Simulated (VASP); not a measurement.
PtS2: single point with PBE

The system is PtS2, a slab with vacuum.

```
Pt S
1.0
     3.53800    0.00000    0.00000
    -1.76900    3.06400    0.00000
     0.00000    0.00000   29.68496
Pt S
1 2
Direct
  0.00000 0.00000 0.30318
  0.33333 0.66667 0.34494
  0.66667 0.33333 0.26142
```

```yaml
Program: VASP 6.6.1
Task: single point
Functional: PBE
Potentials_or_basis: VASP PAW PBE potentials, release 64 (Pt, S)
Cutoff: 520 eV
k_mesh: 12 × 12 × 1
Occupations: fermi-dirac, width 0.02 eV
Spin: no spin polarisation
Dipole_correction: yes
Further_INCAR_settings: ALGO = Normal; EDIFF = 1e-07; NBANDS = 18
```

| Item | Value |
| --- | --- |
| Largest force | 0.084 eV/Å |
| Band gap on the k mesh | 1.83 eV, indirect (least direct gap 1.98 eV) |

Forces in eV/Å, atoms in the order of the input:
```
Pt   0.000  0.000  0.000
S    0.000  0.000  0.084
S    0.000  0.000 -0.084
```

Levels at points of the mesh, in eV from the valence-band top:
```tsv
k point	band 8	band 9	band 10	band 11	band 12	band 13	band 14	band 15
(0.00, 0.00, 0.00)	-0.82	-0.70	-0.23	-0.23	3.27	3.27	5.44	5.80
(0.50, 0.00, 0.00)	-2.12	-1.96	-1.67	-1.43	2.91	3.04	5.56	6.79
```

It took 2.2 min on 1 thread of Intel(R) Xeon(R) 6975P-C (Granite Rapids), with other jobs on the host, peak memory 0.47 GiB.

Caveat: spin-orbit coupling is left out, which moves the levels of the heavy elements.
